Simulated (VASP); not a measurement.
# LiSi16 (a cell with a defect) in VASP: notebook

LiSi16 (a cell with a defect) is run at these levels: PBE; tasks: single point.

Program: VASP 6.6.1. These are calculated values, not measurements. Logs are shortened: lines on timing, memory, paths and dates and some standing lists are left out, and cuts for length are marked.

**1. The cell of the first run**

The cell holds a defect, 17 atoms: a = 7.679 Å, b = 7.679 Å, c = 7.679 Å, α = 60.00°, β = 60.00°, γ = 60.00°.

**2. Single point, PBE, collinear spin, zero start**

INCAR reads:

```
  ALGO = Normal
  EDIFF = 1E-6
  ENCUT = 520
  GGA = PE
  ISIF = 2
  ISMEAR = 0
  ISPIN = 2
  LASPH = True
  LCHARG = True
  LELF = True
  LORBIT = 11
  LREAL = Auto
  LVHAR = True
  LWAVE = False
  MAGMOM = 0 0 0 0 0 0 0 0 0 0 0 0 0 0 0 0 0
  NBANDS = 52
  NELM = 150
  PREC = Accurate
  SIGMA = 0.05
```

KPOINTS reads:

```
k-points
0
Gamma
  2 2 2
```

POSCAR reads:

```
LiSi16
1.0
    0.0000000000      5.4300000000      5.4300000000
    5.4300000000      0.0000000000      5.4300000000
    5.4300000000      5.4300000000      0.0000000000
Si Li
16 1
Direct
   -0.0034302026      0.0004677716      0.0072515654
    0.1142092081      0.1219366483      0.1444195212
    0.0031164825      0.0106860958      0.5103991713
    0.1294519337      0.1326246777      0.6323370166
   -0.0148325046      0.5060358195      0.0057494475
    0.1192524862      0.6257570902      0.1254696133
   -0.0034304788      0.5075391344      0.5001802026
    0.1142087477      0.6447063536      0.6216500000
    0.4986297422     -0.0079855433      0.0062621547
    0.6219775322      0.1229817680      0.1256368324
    0.5038714549      0.0000880295      0.4998000000
    0.6368808471      0.1215725599      0.6212850829
    0.4914598527      0.4951793738     -0.0051086556
    0.6135087477      0.6201962247      0.1199091160
    0.4986291897      0.5065494475      0.4917275322
    0.6219771639      0.6259248619      0.6226939227
    0.2753560773      0.2817372928      0.7814505525
```

Potentials or basis: VASP PAW PBE potentials, release 64 (Si, Li_sv).

Started as:

```bash
> cat potpaw_PBE.64/Si/POTCAR potpaw_PBE.64/Li_sv/POTCAR > POTCAR
> mpirun -np 1 vasp_std > vasp.out
```

OUTCAR:

```text
EDIFF = 1E-6
   ENCUT = 520
   GGA = PE
   ISIF = 2
   ISMEAR = 0
   ISPIN = 2
   LASPH = True
   LORBIT = 11
   LREAL = Auto
   NELM = 150
   PREC = Accurate

 ion  position               nearest neighbor table
   1  0.997  0.000  0.007-  10 2.35   6 2.35   4 2.35   2 2.36
   2  0.114  0.122  0.144-   3 2.30  17 2.34   1 2.36   5 2.41   9 2.41
   3  0.003  0.011  0.510-   2 2.30   8 2.30  12 2.30   4 2.32
   4  0.129  0.133  0.632-   3 2.32  11 2.35   7 2.35   1 2.35  17 2.78
   5  0.985  0.506  0.006-  14 2.33   6 2.34   2 2.41   8 2.41  17 2.49
   6  0.119  0.626  0.125-  13 2.34   5 2.34   7 2.35   1 2.35
   7  0.997  0.508  0.500-  16 2.35   6 2.35   4 2.35   8 2.36
   8  0.114  0.645  0.622-   3 2.30  17 2.34   7 2.36   5 2.41  15 2.41
   9  0.499  0.992  0.006-  14 2.33  10 2.34   2 2.41  12 2.42  17 2.48
  10  0.622  0.123  0.126-  13 2.34   9 2.34  11 2.35   1 2.35
  11  0.504  0.000  0.500-  10 2.35  16 2.35   4 2.35  12 2.36
  12  0.637  0.122  0.621-   3 2.30  17 2.33  11 2.36  15 2.42   9 2.42
  13  0.491  0.495  0.995-  14 2.33  16 2.34  10 2.34   6 2.34
  14  0.614  0.620  0.120-  13 2.33   5 2.33   9 2.33  15 2.33
  15  0.499  0.507  0.492-  14 2.33  16 2.34   8 2.41  12 2.42  17 2.48
  16  0.622  0.626  0.623-  13 2.34  15 2.34  11 2.35   7 2.35
  17  0.275  0.282  0.781-  12 2.33   2 2.34   8 2.34   9 2.48  15 2.48   5 2.49   4 2.78

  LATTYP: Found a face centered cubic cell.
 ALAT       =    10.8600000000

  Lattice vectors:

 A1 = (   0.0000000000,   5.4300000000,   5.4300000000)
 A2 = (   5.4300000000,   0.0000000000,   5.4300000000)
 A3 = (   5.4300000000,   5.4300000000,   0.0000000000)

Analysis of symmetry for initial positions (statically):
=====================================================================
 Subroutine PRICEL returns:
 Original cell was already a primitive cell.

 Routine SETGRP: Setting up the symmetry group for a
 face centered cubic supercell.

 Subroutine GETGRP returns: Found  2 space group operations
 (whereof  1 operations were pure point group operations)
 out of a pool of 48 trial point group operations.

The static configuration has the point symmetry C_1 .
 The point group associated with its full space group is C_1h.

Analysis of symmetry for dynamics (positions and initial velocities):
=====================================================================
 Subroutine PRICEL returns:
 Original cell was already a primitive cell.

 Routine SETGRP: Setting up the symmetry group for a
 face centered cubic supercell.

 Subroutine GETGRP returns: Found  2 space group operations
 (whereof  1 operations were pure point group operations)
 out of a pool of 48 trial point group operations.

The dynamic configuration has the point symmetry C_1 .
 The point group associated with its full space group is C_1h.

Analysis of structural, dynamic, and magnetic symmetry:
=====================================================================
 Subroutine PRICEL returns:
 Original cell was already a primitive cell.

 Routine SETGRP: Setting up the symmetry group for a
 face centered cubic supercell.

 Subroutine GETGRP returns: Found  2 space group operations
 (whereof  1 operations were pure point group operations)
 out of a pool of 48 trial point group operations.

The overall configuration has the point symmetry C_1 .
 The point group associated with its full space group is C_1h.

 Subroutine INISYM returns: Found  2 space group operations
 (whereof  1 operations are pure point group operations),
 and found     1 'primitive' translations

----------------------------------------------------------------------------------------

                                     Primitive cell

  volume of cell :     320.2060

  direct lattice vectors                    reciprocal lattice vectors
     0.000000000  5.430000000  5.430000000    -0.092081031  0.092081031  0.092081031
     5.430000000  0.000000000  5.430000000     0.092081031 -0.092081031  0.092081031
     5.430000000  5.430000000  0.000000000     0.092081031  0.092081031 -0.092081031

[... 42 lines left out ...]
  ---------------------------------------------------
  free energy    TOTEN  =       -86.62838640 eV

  energy without entropy =      -86.62078083  energy(sigma->0) =      -86.62458362

 E-fermi :   6.6790     XC(G=0):  -9.5300

 val. band max:        6.6743941414   @ k =   0.0000   0.0000   0.0000
 cond. band min:       6.6813619324   @ k =   0.0000   0.0000   0.0000
 fundamental gap:      0.0069677910
 Fermi energy:         6.6790030090

 spin component 1

 k-point     1 :       0.0000    0.0000    0.0000
  band No.  band energies     occupation
      1     -40.3233      1.00000
      2      -5.9730      1.00000
      3      -3.7388      1.00000
      4      -3.6541      1.00000
      5      -3.6505      1.00000
      6      -3.6265      1.00000
[... 277 lines left out ...]
     44      10.2190      0.00000
     45      10.2521      0.00000
 Fermi energy:         6.6790030090

 spin component 2

 k-point     1 :       0.0000    0.0000    0.0000
  band No.  band energies     occupation
      1     -40.3232      1.00000
      2      -5.9730      1.00000
      3      -3.7388      1.00000
      4      -3.6541      1.00000
      5      -3.6505      1.00000
      6      -3.6265      1.00000
[... 277 lines left out ...]
     44      10.2190      0.00000
     45      10.2521      0.00000
 [bands above 45 left out]

------------------------ aborting loop because EDIFF is reached ----------------------------------------

  FORCE on cell =-STRESS in cart. coord.  units (eV):
  Direction    XX          YY          ZZ          XY          YZ          ZX
  --------------------------------------------------------------------------------------
  -------------------------------------------------------------------------------------
  Total        7.5284091      7.4783543      7.4783543     -0.6011328     -0.5859009     -0.6011328
  in kB       37.6690190     37.4185655     37.4185655     -3.0078177     -2.9316037     -3.0078176
  external PRESSURE =      37.5020500 kB  Pullay stress =       0.0000000 kB

 VOLUME and BASIS-vectors are now :
 -----------------------------------------------------------------------------
  energy-cutoff  :      520.00
  volume of cell :      320.21
      direct lattice vectors                 reciprocal lattice vectors
     0.000000000  5.430000000  5.430000000    -0.092081031  0.092081031  0.092081031
     5.430000000  0.000000000  5.430000000     0.092081031 -0.092081031  0.092081031
     5.430000000  5.430000000  0.000000000     0.092081031  0.092081031 -0.092081031

 POSITION                                       TOTAL-FORCE (eV/Angst)
 -----------------------------------------------------------------------------------
      0.04192      5.45075      5.41391         0.028891      0.028704      0.004274
      1.44631      1.40435      1.28227         0.012274      0.030126      0.038394
      2.82949      2.78839      0.07495         0.016096      0.004562      0.004562
      4.15374      4.13651      1.42308         0.019736     -0.005811     -0.005811
      2.77899      5.38068      8.09723        -0.004293      0.035711      0.035711
      4.07916      1.32884      4.04540         0.019750      0.024254      0.024254
[... 9 lines left out ...]
      6.78000      6.75856      6.77611         0.026030      0.030823     -0.004899
      5.77311      5.73846      3.02502        -0.342276     -0.384297     -0.384297
 -----------------------------------------------------------------------------------
    total drift:                                0.003761      0.002774      0.000179

  FREE ENERGIE OF THE ION-ELECTRON SYSTEM (eV)
  ---------------------------------------------------
  free  energy   TOTEN  =       -86.6283864042 eV

  energy  without entropy=      -86.6207808287  energy(sigma->0) =      -86.62458362

 total charge

# of ion       s       p       d       tot
------------------------------------------
    1        0.739   0.949   0.000   1.688
    2        0.746   0.958   0.000   1.705
    3        0.737   0.973   0.000   1.711
    4        0.739   0.965   0.000   1.704
    5        0.740   0.949   0.000   1.689
    6        0.741   0.955   0.000   1.696
[... 9 lines left out ...]
   16        0.741   0.956   0.000   1.697
   17        2.035   0.101   0.000   2.136
--------------------------------------------------
tot         13.893  15.394   0.000  29.287

 magnetization (x)

# of ion       s       p       d       tot
------------------------------------------
    1        0.000   0.000   0.000   0.000
    2       -0.000   0.000   0.000   0.000
    3        0.000  -0.000   0.000  -0.000
    4       -0.000   0.000   0.000   0.000
    5        0.000   0.000   0.000   0.000
    6       -0.000  -0.000   0.000  -0.000
[... 9 lines left out ...]
   16        0.000  -0.000   0.000  -0.000
   17        0.000  -0.000   0.000  -0.000
--------------------------------------------------
tot          0.000  -0.000   0.000   0.000
```

Wall time 7.1 min (1 thread of Intel Xeon Platinum 8259CL at 2.50GHz (Skylake/Cascade Lake), shared host); peak memory 0.67 GiB.

What came out:

| Item | Value |
| --- | --- |
| Free energy | -86.6284 eV |
| Largest force | 0.642 eV/Å |
| Net moment | 0.00 μB per cell |
| Valence electrons inside the program's atomic spheres | Si 1.69, 1.71, 1.70 (each value once); Li 2.14 |

Forces on the atoms (eV/Å):
```
Si   0.029  0.029  0.004
Si   0.012  0.030  0.038
Si   0.016  0.005  0.005
Si   0.020 -0.006 -0.006
Si  -0.004  0.036  0.036
Si   0.020  0.024  0.024
Si   0.029  0.004  0.029
Si   0.012  0.038  0.030
Si   0.011 -0.016  0.047
Si   0.026 -0.005  0.031
Si   0.028  0.027  0.027
Si   0.026  0.062  0.062
Si   0.036  0.031  0.031
Si   0.045  0.047  0.047
Si   0.011  0.047 -0.016
Si   0.026  0.031 -0.005
Li  -0.342 -0.384 -0.384
```

Caveat: the k points lie up to 0.50 Å⁻¹ apart; the cutoff is under 1.25 times the usual one of these potentials, so pressure, stress and relaxed cells hold a basis-set (Pulay) error; no moment was typed at the start, so none could form.

**3. Single point, PBE, collinear spin, zero start**

INCAR reads:

```
SYSTEM = LiSi16
PREC = Accurate
ENCUT = 520
EDIFF = 1E-6
ISMEAR = 0
SIGMA = 0.05
LREAL = Auto
LASPH = .True.
NELM = 150
ALGO = Normal
ISIF = 2
LWAVE = .False.
LCHARG = .True.
ISPIN = 2
MAGMOM = 0 0 0 0 0 0 0 0 0 0 0 0 0 0 0 0 0
LORBIT = 11
GGA = PE
LELF = .True.
LVHAR = .True.
NBANDS = 52
```

KPOINTS reads:

```
regular mesh
0
Gamma
  2 2 2
  0 0 0
```

POSCAR reads:

```
LiSi16
1.0
    0.0000000000      5.4300000000      5.4300000000
    5.4300000000      0.0000000000      5.4300000000
    5.4300000000      5.4300000000      0.0000000000
Si Li
16 1
Direct
   -0.0014149171     -0.0016639042      0.0010355433
    0.1168416206      0.1204812155      0.1342845304
    0.0027228361      0.0060611418      0.5059359116
    0.1290903315      0.1289505525      0.6288245856
   -0.0216007366      0.5049419890      0.0048171271
    0.1169058932      0.6237852670      0.1236593002
   -0.0014151013      0.5011615101      0.4982101289
    0.1168412523      0.6344097606      0.6203561694
    0.5012777164     -0.0177948435      0.0046804788
    0.6240393186      0.1165518416      0.1237717311
    0.5012283610     -0.0016791897      0.4981942910
    0.6309972376      0.1202819521      0.6201561694
    0.4917642726      0.4913049724     -0.0088213628
    0.6123903315      0.6161186924      0.1159932781
    0.5012772560      0.5048061694      0.4820796501
    0.6240391344      0.6238980663      0.6164255064
    0.3406856354      0.3441574586      0.8440320442
```

Potentials or basis: VASP PAW PBE potentials, release 64 (Si, Li_sv).

Started as:

```bash
> cat potpaw_PBE.64/Si/POTCAR potpaw_PBE.64/Li_sv/POTCAR > POTCAR
> mpirun -np 1 vasp_std > vasp.out
```

Wall time 7.5 min (1 thread of Intel Xeon Platinum 8259CL at 2.50GHz (Skylake/Cascade Lake), shared host); peak memory 0.67 GiB.

The run converged. Its results:

| Quantity | Value |
| --- | --- |
| Free energy | -86.6242 eV |
| Largest force | 0.650 eV/Å |
| Net moment | 0.00 μB per cell |
| Valence electrons inside the program's atomic spheres | Si 1.70, 1.69, 1.71 (each value once); Li 2.14 |

Forces on the atoms (eV/Å):
```
Si  -0.016 -0.032 -0.009
Si  -0.044 -0.034  0.008
Si  -0.045 -0.037 -0.037
Si  -0.027 -0.037 -0.037
Si  -0.041 -0.025 -0.025
Si  -0.008 -0.028 -0.028
Si  -0.016 -0.009 -0.032
Si  -0.044  0.008 -0.034
Si  -0.046 -0.016 -0.033
Si  -0.021 -0.021 -0.024
Si   0.002 -0.029 -0.029
Si   0.008 -0.030 -0.030
Si  -0.001 -0.010 -0.010
Si  -0.018 -0.014 -0.014
Si  -0.046 -0.033 -0.016
Si  -0.021 -0.024 -0.021
Li   0.385  0.371  0.371
```

Levels at points of the mesh, in eV from the Fermi level:
Spin up:
| k point | band 31 | band 32 | band 33 | band 34 | band 35 | band 36 |
| --- | --- | --- | --- | --- | --- | --- |
| (0.00, 0.00, 0.00) | -0.73 | -0.68 | -0.67 | -0.26 | -0.08 | -0.08 |
| (0.50, 0.00, 0.00) | -1.50 | -1.45 | -1.41 | 0.44 | 0.59 | 0.77 |
| (0.00, 0.50, 0.00) | -1.50 | -1.45 | -1.42 | 0.46 | 0.58 | 0.75 |
| (0.50, 0.50, 0.50) | -1.47 | -1.42 | -1.42 | 0.58 | 0.58 | 0.59 |
| (0.50, 0.50, 0.00) | -2.08 | -2.00 | -1.95 | 0.32 | 0.41 | 1.48 |
| (0.00, 0.50, 0.50) | -2.08 | -2.00 | -1.95 | 0.32 | 0.41 | 1.48 |
Spin down:
| k point | band 31 | band 32 | band 33 | band 34 | band 35 | band 36 |
| --- | --- | --- | --- | --- | --- | --- |
| (0.00, 0.00, 0.00) | -0.73 | -0.68 | -0.67 | -0.26 | -0.08 | -0.08 |
| (0.50, 0.00, 0.00) | -1.50 | -1.45 | -1.41 | 0.44 | 0.59 | 0.77 |
| (0.00, 0.50, 0.00) | -1.50 | -1.45 | -1.42 | 0.46 | 0.58 | 0.75 |
| (0.50, 0.50, 0.50) | -1.47 | -1.42 | -1.42 | 0.58 | 0.58 | 0.59 |
| (0.50, 0.50, 0.00) | -2.08 | -2.00 | -1.95 | 0.32 | 0.41 | 1.48 |
| (0.00, 0.50, 0.50) | -2.08 | -2.00 | -1.95 | 0.32 | 0.41 | 1.48 |

Caveat: the k points lie up to 0.50 Å⁻¹ apart; the cutoff is under 1.25 times the usual one of these potentials, so pressure, stress and relaxed cells hold a basis-set (Pulay) error; no moment was typed at the start, so none could form.

**4. Single point, PBE, collinear spin, zero start**

INCAR reads:

```
PREC = Accurate ; ENCUT = 520
EDIFF = 1E-6 ; ISMEAR = 0
SIGMA = 0.05 ; LREAL = Auto
LASPH = T ; NELM = 150
ALGO = Normal ; ISIF = 2
LWAVE = F ; LCHARG = F
ISPIN = 2 ; MAGMOM = 0 0 0 0 0 0 0 0 0 0 0 0 0 0 0 0 0
LORBIT = 11 ; GGA = PE
NBANDS = 52
```

KPOINTS reads:

```
regular mesh
0
Gamma
  2 2 2
```

POSCAR reads:

```
LiSi16
1.0
    0.0000000000      5.4300000000      5.4300000000
    5.4300000000      0.0000000000      5.4300000000
    5.4300000000      5.4300000000      0.0000000000
Si Li
16 1
Direct
    0.0126209024     -0.0177159300      0.0040249540
    0.1290931860      0.1206071823      0.1333650092
   -0.0135301105      0.0058542357      0.5052442910
    0.1293017495      0.1204142726      0.6198039595
    0.0125779926      0.5047840700      0.0041743094
    0.1557793738      0.6161907919      0.1155806630
    0.0126208103      0.5046353591      0.4816740331
    0.1290929098      0.6339750460      0.6199975138
    0.5027784530     -0.0016727440      0.0002795580
    0.6362825967      0.1164347145      0.1232402394
    0.5030355433     -0.0016931860      0.4976952118
    0.6142949355      0.1287258748      0.6281146409
    0.5258845304      0.4913861878     -0.0092252302
    0.6362286372      0.6237470534      0.1231360037
    0.5027782689      0.5008909761      0.4977162063
    0.6362825967      0.6238518416      0.6158231123
   -0.0339552486      0.3460331492      0.8454235727
```

Started as:

```bash
> cat potpaw_PBE.64/Si/POTCAR potpaw_PBE.64/Li_sv/POTCAR > POTCAR
> mpirun -np 1 vasp_std > vasp.out
```

It took 6.9 min on 1 thread of Intel Xeon Platinum 8259CL at 2.50GHz (Skylake/Cascade Lake), shared host; peak memory 0.68 GiB.

Results (log left out):

```
Free energy                                           : -86.6482 eV
Largest force                                         : 0.637 eV/Å
Net moment                                            : 0.00 μB per cell
Valence electrons inside the program's atomic spheres : Si 1.71, 1.69, 1.70 (each value once); Li 2.13
```

Forces in eV/Å, atoms in the order of the input:
```
Si  -0.045  0.031  0.019
Si  -0.043 -0.009  0.034
Si  -0.045  0.037  0.037
Si   0.009  0.030  0.030
Si  -0.042  0.024  0.024
Si  -0.014  0.010  0.010
Si  -0.045  0.019  0.031
Si  -0.043  0.034 -0.009
Si  -0.017  0.009  0.032
Si  -0.020  0.024  0.021
Si   0.001  0.029  0.029
Si  -0.028  0.039  0.039
Si   0.003  0.007  0.007
Si  -0.008  0.028  0.028
Si  -0.017  0.032  0.009
Si  -0.020  0.021  0.024
Li   0.374 -0.365 -0.365
```

Levels at points of the mesh, in eV from the Fermi level:
Spin up:
| k point | band 30 | band 31 | band 32 | band 33 | band 34 | band 35 | band 36 | band 37 |
| --- | --- | --- | --- | --- | --- | --- | --- | --- |
| (0.00, 0.00, 0.00) | -1.75 | -0.72 | -0.68 | -0.67 | -0.24 | -0.08 | -0.08 | 0.00 |
| (0.50, 0.00, 0.00) | -1.47 | -1.47 | -1.42 | -1.41 | 0.58 | 0.59 | 0.59 | 0.95 |
| (0.00, 0.50, 0.00) | -1.51 | -1.50 | -1.45 | -1.41 | 0.46 | 0.59 | 0.74 | 0.79 |
| (0.50, 0.50, 0.50) | -1.51 | -1.50 | -1.45 | -1.41 | 0.45 | 0.60 | 0.77 | 0.79 |
| (0.50, 0.50, 0.00) | -2.08 | -2.07 | -2.00 | -1.95 | 0.32 | 0.41 | 1.48 | 1.58 |
| (0.00, 0.50, 0.50) | -2.08 | -2.07 | -2.00 | -1.95 | 0.32 | 0.41 | 1.48 | 1.58 |
Spin down:
```csv
k point,band 31,band 32,band 33,band 34,band 35,band 36
"(0.00, 0.00, 0.00)",-0.72,-0.68,-0.67,-0.24,-0.08,-0.08
"(0.50, 0.00, 0.00)",-1.47,-1.42,-1.41,0.58,0.59,0.59
"(0.00, 0.50, 0.00)",-1.50,-1.45,-1.41,0.46,0.59,0.74
"(0.50, 0.50, 0.50)",-1.50,-1.45,-1.41,0.45,0.60,0.77
"(0.50, 0.50, 0.00)",-2.07,-2.00,-1.95,0.32,0.41,1.48
"(0.00, 0.50, 0.50)",-2.07,-2.00,-1.95,0.32,0.41,1.48
```

Caveat: the k points lie up to 0.50 Å⁻¹ apart; the cutoff is under 1.25 times the usual one of these potentials, so pressure, stress and relaxed cells hold a basis-set (Pulay) error; no moment was typed at the start, so none could form.

**5. Overview**

```csv
cell,gap on the mesh (eV),moment (μB),largest force (eV/Å)
"as given, atomic positions A",none,0.00,0.64
"as given, atomic positions B",none,0.00,0.65
"as given, atomic positions C",none,0.00,0.64
```

Alike in all rows: task single point; level PBE; potentials or basis VASP PAW PBE potentials, release 64 (Si, Li_sv); spin collinear, zero start; k mesh 2 × 2 × 2; cutoff (eV) 520; smearing gaussian 0.05 eV.

Caveats: all runs use coarse meshes; the cutoff is under 1.25 times the usual one of these potentials, so pressure, stress and relaxed cells hold a basis-set (Pulay) error; no moment was typed at the start, so none could form.

Total energies depend on the potentials used, so only differences within one code and one set of settings carry meaning.
